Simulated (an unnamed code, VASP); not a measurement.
## Pb: VASP beside the unnamed code

File POSCAR:

```
Pb
1.0
    3.3890400638      0.0000000000      0.0000000000
   -1.6945200319      2.9349947897      0.0000000000
    0.0000000000      0.0000000000     10.9855667475
Pb
4
Direct
    0.0000000000      0.0000000000      1.0000000000
    0.0000000000      0.0000000000      0.5000000000
    0.3333333333      0.6666666667      0.2500000000
    0.6666666667      0.3333333333      0.7500000000
```

Contents of INCAR.step1:

```
PREC = Accurate ; ENCUT = 520
ISMEAR = -1 ; SIGMA = 0.1
LREAL = F ; LASPH = T
NELM = 60 ; NBANDS = 36
GGA = PE ; ALGO = Normal
EDIFF = 1E-4 ; LWAVE = T
LCHARG = F
```

The input INCAR.step2:

```
PREC = Accurate ; ENCUT = 520
EDIFF = 1E-7 ; ISMEAR = -1
SIGMA = 0.1 ; LREAL = F
LASPH = T ; NELM = 60
ALGO = Normal ; ISIF = 2
LWAVE = F ; LCHARG = F
METAGGA = R2SCAN ; LMIXTAU = T
NBANDS = 36 ; ISTART = 1
```

The input KPOINTS:

```
Automatic mesh
0
Gamma
  12 12 3
```

Input for the unnamed code:

```yaml
crystal:
  lattice:
    - [3.3890400638, 0.0, 0.0]
    - [-1.6945200319, 2.9349947897, 0.0]
    - [0.0, 0.0, 10.9855667475]
  atoms:
    - { symbol: Pb, position: [0.0, 0.0, 1.0] }
    - { symbol: Pb, position: [0.0, 0.0, 0.5] }
    - { symbol: Pb, position: [0.3333333333, 0.6666666667, 0.25] }
    - { symbol: Pb, position: [0.6666666667, 0.3333333333, 0.75] }
hamiltonian:
  xc: r2scan
  pseudopotentials:
    kind: paw
    paw:
      Pb: "pseudopotentials/Pb.paw"
basis:
  ecutwfc: 500
  fft_grid_basis: typed
kpoints:
  mp_grid: { grid: [12, 12, 3], shift: [0, 0, 0] }
magnetization:
  spin_polarized: false
scf:
  occupations: { method: fermi_dirac, width: 0.1 }
  lower_state_search: "off"
output:
  stress: true
  write_density: true
  write_potential: true
  elf: true
  volumetric_format: npy
```

Alike in both runs: task single point; functional r2SCAN; k mesh 12 × 12 × 3; occupations fermi-dirac, width 0.1 eV; no spin polarisation.

|  | VASP | unnamed code |
| --- | --- | --- |
| version | VASP 6.6.1 | unnamed code |
| potentials or method | VASP PAW PBE potentials, release 64 (Pb_d) | plane waves (500 eV) with PAW, scalar-relativistic |
| plane-wave cutoff (eV) | 520 | 500 |
| valence electrons in the cell | 56 | 56 |

```tsv
	VASP	unnamed code	unnamed code less VASP
pressure (GPa)	7.8	7.7	-0.04
traceless stress, the component that is largest in VASP (GPa)	0.40	0.39	-0.009
```

VASP's potentials were made for PBE, not for r2SCAN.

Neither program's run includes spin-orbit coupling.

How long it took:

|  | VASP | unnamed code |
| --- | --- | --- |
| wall time | not given | 39 s |
| run on | 1 core | 1 thread |
| processor | Intel Xeon 8259CL | Intel Xeon Platinum 8259CL (Skylake/Cascade Lake) |
| launch command | `mpirun -np 1 vasp_std > vasp.out` | `dft run input.yaml --threads 1 --pin off --max-ram 3584MiB --backend cpu --events-out ev --progress --plain --runs-dir out` |

Each run was timed once on a host shared with other jobs, which can slow it. A run may also have computed things that aren't shown. The unnamed code was a development build.
